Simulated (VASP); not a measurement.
Write the native input for VASP 6.6.1 that does the following.

```yaml
Task: single point
Functional: r2SCAN
Potentials_or_basis: VASP PAW PBE potentials, release 64 (Co, O)
Cutoff: 520 eV
k_mesh: 10 × 10 × 10
Occupations: gaussian, width 0.02 eV
Spin: no spin polarisation
Hubbard_terms: Co d U = 3.32 eV
Dipole_correction: no
Further_INCAR_settings: ALGO = Normal; EDIFF = 1e-06; NBANDS = 14
```

The system is CoO.

```
Co O
1.0
     2.78070    0.00000    0.00000
     0.00000    2.78070    0.00000
     0.00000    0.00000    2.78070
Co O
1 1
Direct
  0.00000 0.00000 0.00000
  0.50000 0.50000 0.50000
```

These files were run (other wordings do the same):

POSCAR

```
CoO
1.0
    2.7807021955      0.0000000000      0.0000000000
    0.0000000000      2.7807021955      0.0000000000
    0.0000000000      0.0000000000      2.7807021955
Co O
1 1
Direct
    0.0000000000      0.0000000000      0.0000000000
    0.5000000000      0.5000000000      0.5000000000
```

INCAR.step1

```
  PREC = Accurate
  ENCUT = 520
  ISMEAR = 0
  SIGMA = 0.02
  LREAL = F
  LASPH = T
  NELM = 150
  LMAXMIX = 4
  LDAU = T
  LDAUTYPE = 2
  LDAUL = 2 -1
  LDAUU = 3.32 0
  LDAUJ = 0 0
  NBANDS = 14
  GGA = PE
  ALGO = Normal
  EDIFF = 1E-4
  LWAVE = T
  LCHARG = F
```

INCAR.step2

```
  PREC = Accurate
  ENCUT = 520
  EDIFF = 1E-6
  ISMEAR = 0
  SIGMA = 0.02
  LREAL = F
  LASPH = T
  NELM = 150
  ALGO = Normal
  ISIF = 2
  LWAVE = F
  LCHARG = F
  LMAXMIX = 4
  LDAU = T
  LDAUTYPE = 2
  LDAUL = 2 -1
  LDAUU = 3.32 0
  LDAUJ = 0 0
  LDAUPRINT = 1
  METAGGA = R2SCAN
  LMIXTAU = T
  NBANDS = 14
  ISTART = 1
```

KPOINTS

```
Automatic mesh
0
Gamma
  10 10 10
```

Potentials or basis: VASP PAW PBE potentials, release 64 (Co, O).

The run is started by

```sh
$ cat potpaw_PBE.64/Co/POTCAR potpaw_PBE.64/O/POTCAR > POTCAR
$ cp INCAR.step1 INCAR
$ mpirun -np 1 vasp_std > vasp.out
$ cp INCAR.step2 INCAR
$ mpirun -np 1 vasp_std > vasp.out
```

It gave:

```
Pressure : -37.9 GPa
```

Caveat: the PAW data sets were made with another functional, which shifts forces and pressure a little; an odd number of electrons without spin polarisation forces a metal; a magnetic or distorted state may lie lower; the run has no spin polarisation; U without spin polarisation on a metal has little footing.

Wall time 43 s on 1 thread of AMD EPYC 9R45 96-Core Processor (Zen 5), with other jobs on the host, peak memory 0.12 GiB.
